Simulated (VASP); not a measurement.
Write the native input for VASP 6.6.1 that does the following.

| Property | Result |
| --- | --- |
| Task | single point |
| Functional | PBE |
| Potentials or basis | VASP PAW PBE potentials, release 64 (Mg, Se) |
| Cutoff | 600 eV |
| k mesh | 4 × 4 × 3 |
| Occupations | gaussian, width 0.2 eV |
| Spin | no spin polarisation |
| Dipole correction | no |
| Further INCAR settings | ALGO = Normal; EDIFF = 1e-06; NBANDS = 20 |

The structure of Mg7Se lies in POSCAR:

```
Mg7Se
1.0
    5.9386670163      0.0000000000      0.0000000000
   -2.9693335081      5.1430365007      0.0000000000
    0.0000000000      0.0000000000      6.2129271398
Mg Se
7 1
Direct
    0.5548415746      0.0000000000      0.7498810267
    0.0000000000      0.5548415746      0.7498810267
    0.4451584254      0.4451584254      0.7498810267
    0.5548415746      0.0000000000      0.2501189733
    0.0000000000      0.5548415746      0.2501189733
    0.4451584254      0.4451584254      0.2501189733
    0.0000000000      0.0000000000      0.0000000000
    0.0000000000      0.0000000000      0.5000000000
```

The cell was generated, and may not be a known phase.

The input as run:

INCAR

```
SYSTEM = Mg7Se
ALGO = Normal ; EDIFF = 1E-6
ENCUT = 600 ; GGA = PE
GGA_COMPAT = .False. ; ISIF = 2
ISMEAR = 0 ; LASPH = .True.
LCHARG = .False. ; LREAL = .False.
LWAVE = .False. ; NBANDS = 20
NELM = 120 ; PREC = Accurate
SIGMA = 0.2
```

KPOINTS

```
k-points
0
Gamma
  4 4 3
  0 0 0
```

Potentials or basis: VASP PAW PBE potentials, release 64 (Mg, Se).

Run with:

```sh
$ cat potpaw_PBE.64/Mg/POTCAR potpaw_PBE.64/Se/POTCAR > POTCAR
$ mpirun -np 1 vasp_std > vasp.out
```

It gave:

The pressure is -0.2 GPa. The largest force is 0.036 eV/Å. The band gap on the k mesh is zero (bands 10 and 11 overlap by 0.99 eV).

Wall time 30 s on 1 thread of Intel Xeon 8481C, on a shared host, peak memory 0.33 GiB.
